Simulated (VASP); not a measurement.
Write the native input for VASP 6.6.1 that does the following.

```
Task                   : electric field gradients
Functional             : LDA
Potentials or basis    : VASP PAW LDA potentials, release 64 (Sr_sv, Mg)
Cutoff                 : 520 eV
k mesh                 : 9 × 9 × 9
Occupations            : fermi-dirac, width 0.05 eV
Spin                   : no spin polarisation
Dipole correction      : no
Further INCAR settings : ALGO = Normal; EDIFF = 1e-08; NBANDS = 13
```

The structure of SrMg lies in POSCAR:

```
SrMg
1.0
    3.9000000000     -0.0195000000     -0.0195000000
   -0.0195000000      3.9000000000     -0.0195000000
   -0.0195000000     -0.0195000000      3.9000000000
Sr Mg
1 1
Direct
    0.5000000000      0.5000000000      0.5000000000
    0.0000000000      0.0000000000      0.0000000000
```

This cell differs from its parent crystal: equal xy, yz and zx shear strains of -1 %.

These files were run (other wordings do the same):

INCAR

```
ALGO = Normal ; EDIFF = 1E-8
ENCUT = 520 ; GGA = CA
GGA_COMPAT = False ; ISIF = 2
ISMEAR = -1 ; LASPH = True
LCHARG = False ; LEFG = True
LREAL = False ; LWAVE = False
NBANDS = 13 ; NELM = 120
PREC = Accurate ; SIGMA = 0.05
```

KPOINTS

```
k-points
0
Gamma
  9 9 9
```

Potentials or basis: VASP PAW LDA potentials, release 64 (Sr_sv, Mg).

Run with:

```console
$ cat potpaw_LDA.64/Sr_sv/POTCAR potpaw_LDA.64/Mg/POTCAR > POTCAR
$ mpirun -np 1 vasp_std > vasp.out
```

Results of the run:

* Pressure: 3.3 GPa
* Band gap on the k mesh: zero (bands 6 and 7 overlap by 1.39 eV)
* Largest electric field gradient by atom: Sr +0.8; Mg +0.6 V/Å²

Caveat: the cell differs from its parent crystal (equal xy, yz and zx shear strains of -1 %); the cell stands under pressure; without QUAD_EFG the Cq values of the log hold for a quadrupole moment of 1 mb, not for the nuclei.

It took 38 s on 1 thread of AMD EPYC 7R13 Processor (Zen 3), with other jobs on the host, peak memory 0.17 GiB.
